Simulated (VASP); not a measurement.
ZrTiAl2O7, 22 atoms in the cell. The typed cell holds 22 atoms: a = 6.792 Å, b = 6.688 Å, c = 6.904 Å, α = 61.07°, β = 63.67°, γ = 60.53°. 

```yaml
Program: VASP 6.6.1
Task: single point
Functional: PBE
Potentials_or_basis: VASP PAW PBE potentials, release 64 (O, Al, Ti_sv, Zr_sv)
Cutoff: 600 eV
k_mesh: 3 × 3 × 3
Occupations: gaussian, width 0.1 eV
Spin: no spin polarisation
Dipole_correction: no
Further_INCAR_settings: ALGO = Normal; EDIFF = 1e-06; NBANDS = 89; ISYM = 0
```

Potentials or basis: VASP PAW PBE potentials, release 64 (O, Al, Ti_sv, Zr_sv).

Run with:

```sh
$ cat potpaw_PBE.64/O/POTCAR potpaw_PBE.64/Al/POTCAR potpaw_PBE.64/Ti_sv/POTCAR potpaw_PBE.64/Zr_sv/POTCAR > POTCAR
$ mpirun -np 1 vasp_std > vasp.out
```

Hardware: 1 thread of Oxide Virtual Turin-like Processor (shared host).

Q: How long does it take, and how much memory?

A: It took 16 min on 1 thread of Oxide Virtual Turin-like Processor (shared host), peak memory 0.55 GiB. Counts: scf iterations 18, k points 14.
